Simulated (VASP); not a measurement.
Set up this calculation in VASP 6.6.1, as the native input.

```
Task                   : single point
Functional             : PBE
Potentials or basis    : VASP PAW PBE potentials, release 64 (Er_3, Be), 4f in core
Cutoff                 : 600 eV
k mesh                 : 7 × 7 × 4
Occupations            : gaussian, width 0.2 eV
Spin                   : no spin polarisation
Dipole correction      : no
Mended                 : yes
Further INCAR settings : ALGO = Normal; EDIFF = 1e-06; NBANDS = 12
```

The structure of ErBe lies in POSCAR:

```
ErBe
1.0
    3.6061512543      0.0000000000      0.0000000000
   -1.8030756272      3.1230185962      0.0000000000
    0.0000000000      0.0000000000      3.8947754554
Er Be
1 1
Direct
    0.3333333333      0.6666666667      0.5000000000
    0.0000000000      0.0000000000      0.0000000000
```

The cell was built from a structure type or drawn by symmetry, and may not be a known phase.

The input as run:

INCAR

```
PREC = Accurate
ENCUT = 600
EDIFF = 1E-6
ISMEAR = 0
SIGMA = 0.2
LREAL = F
LASPH = T
NELM = 200
ALGO = Normal
ISIF = 2
LWAVE = F
LCHARG = F
GGA = PE
NBANDS = 12
GGA_COMPAT = F
LMAXMIX = 6
```

KPOINTS

```
Automatic mesh
0
Gamma
  7 7 4
```

Potentials or basis: VASP PAW PBE potentials, release 64 (Er_3, Be), 4f in core.

Launch:

```sh
$ cat potpaw_PBE.64/Er_3/POTCAR potpaw_PBE.64/Be/POTCAR > POTCAR
$ mpirun -np 1 vasp_std > vasp.out
```

Results of the run:

```yaml
Pressure: 0.2 GPa
Band_gap_on_the_k_mesh: zero (an odd number of electrons rules out a gap without spin polarisation)
```

Caveat: the k points lie up to 0.40 Å⁻¹ apart, too coarse for converged energies and pressures of a metal; spin-orbit coupling is left out, which moves the levels of the heavy elements; the 4f electrons are frozen in the core, so they carry no moment and show no levels.

Run time: 29 s on 1 thread of AMD EPYC 7R43 64-Core Processor (Zen 3) (shared host), peak memory 0.14 GiB.
